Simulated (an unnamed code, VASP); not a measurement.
## WSe: VASP beside the unnamed code

POSCAR

```
WSe
1.0
    0.0000000000      2.5823482574      2.5823482574
    2.5823482574      0.0000000000      2.5823482574
    2.5823482574      2.5823482574      0.0000000000
W Se
1 1
Direct
    0.0000000000      0.0000000000      0.0000000000
    0.5000000000      0.5000000000      0.5000000000
```

Contents of INCAR.step1:

```
PREC = Accurate
ENCUT = 550
ISMEAR = 0
SIGMA = 0.1
LREAL = F
LASPH = T
NELM = 200
ISPIN = 2
MAGMOM = 2.5 0
LMAXMIX = 4
NBANDS = 21
GGA = PE
ALGO = Normal
EDIFF = 1E-5
LWAVE = T
LCHARG = F
GGA_COMPAT = F
```

INCAR.step2

```
PREC = Accurate
ENCUT = 550
EDIFF = 1E-6
ISMEAR = 0
SIGMA = 0.1
LREAL = F
LASPH = T
NELM = 200
ALGO = Normal
ISIF = 2
LWAVE = F
LCHARG = T
ISPIN = 2
MAGMOM = 2.5 0
LORBIT = 11
LMAXMIX = 4
METAGGA = R2SCAN
LMIXTAU = T
LELF = T
LVHAR = T
NBANDS = 21
ISTART = 1
GGA_COMPAT = F
```

File KPOINTS:

```
regular mesh
0
Gamma
  14 14 14
```

Input for the unnamed code:

```yaml
crystal:
  lattice:
    - [0.0, 2.5823482574, 2.5823482574]
    - [2.5823482574, 0.0, 2.5823482574]
    - [2.5823482574, 2.5823482574, 0.0]
  atoms:
    - { symbol: W, position: [0.0, 0.0, 0.0], spin: 2.5 }
    - { symbol: Se, position: [0.5, 0.5, 0.5] }
basis:
  ecutwfc: 500
kpoints:
  mp_grid: { grid: [14, 14, 14] }
hamiltonian:
  xc: r2scan
scf:
  occupations: { method: gaussian, width: 0.1 }
  lower_state_search: "off"
output:
  forces: true
  stress: true
  eigenvalues: true
  populations: true
magnetization:
  spin_polarized: true
```

Alike in both runs: task single point; functional r2SCAN; k mesh 14 × 14 × 14; occupations gaussian, width 0.1 eV; collinear spin.

|  | VASP | unnamed code |
| --- | --- | --- |
| version | VASP 6.6.1 | unnamed code |
| potentials or method | VASP PAW PBE potentials, release 64 (W_sv, Se) | scalar-relativistic, plane waves, PAW |
| plane-wave cutoff (eV) | 550 | 500 |
| valence electrons in the cell | 20 | 30 |

```csv
,VASP,unnamed code,unnamed code less VASP
gap on the k mesh at the Fermi level (eV),none,none,-
pressure (GPa),4.0,13.3,+9.34
net moment per atom (μB),0.00,1.14,+1.142
size of the moment on the site where the two differ most (μB),0.00,1.61,+1.609
```

The net moments are unlike, so the other rows may belong to different states. VASP's potentials were made for PBE, not for r2SCAN. Site moments also hang on the region over which each program counts them. A gap of «none» marks a metal or a gap that the smearing closes. VASP's potentials hold 20 valence electrons a cell and the unnamed code's 30, so a difference there can come from the potentials and not from the codes. The unnamed code's warnings: stability check not made.

Spin-orbit coupling is off throughout.

Time and hardware:

- unnamed code: 46 s of wall time on 1 thread of an Intel Xeon Platinum 8259CL (Skylake/Cascade Lake), started by `dft run input.yaml --threads 1 --pin off --max-ram 2560MiB --backend cpu --events-out ev --progress --plain --runs-dir out`.

Each time is that of a single run on a host shared with other jobs, which can slow it. A time includes anything else that the run computed. The unnamed code was a development build.
